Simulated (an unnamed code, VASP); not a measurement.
## Bi: VASP beside the unnamed code

```
Bi
1.0
     5.11825    0.00000    0.00000
     0.00000    4.47450    0.00000
     0.00000    0.00000   29.35979
Bi
4
Cartesian
  0.2361 0.0000 10.9743
  2.3230 2.2373 10.9743
  2.7952 2.2373 8.0257
  4.8822 0.0000 8.0257
```

Change from the starting cell: uniaxial_y strain -1.0%.

Alike in both runs: task single point; functional r2SCAN; k mesh 6 × 6 × 1; occupations fermi-dirac, width 0.02 eV; no spin polarisation.

|  | VASP | unnamed code |
| --- | --- | --- |
| version | VASP 6.6.1 | unnamed code |
| potentials or method | VASP PAW PBE potentials, release 64 (Bi_d) | plane waves, PAW |
| plane-wave cutoff (eV) | 520 | 500 |
| valence electrons in the cell | 60 | 60 |

The unnamed code gave:

```
rms of the force components (eV/Å) : 0.033
```

**Question.** Which values does VASP return?

**Answer.** rms of the force components (eV/Å): 0.034.

VASP's potentials were made for PBE, not for r2SCAN. Atom by atom the forces differ by 0.007 eV/Å (rms over components). The functional is the same, so the differences come from potentials, cutoffs and numerics.

Neither program's run includes spin-orbit coupling.

Time and hardware:

- unnamed code: 16 s of wall time on 4 threads of an Intel Xeon Platinum 8488C (Sapphire Rapids), started by `dft run input.yaml --threads 4 --pin off --max-ram 5529MiB --backend cpu --events-out ev --progress --plain --runs-dir out`.

Each run was timed once on a host shared with other jobs, which can slow it. A time includes anything else that the run computed. The unnamed code was a development build.
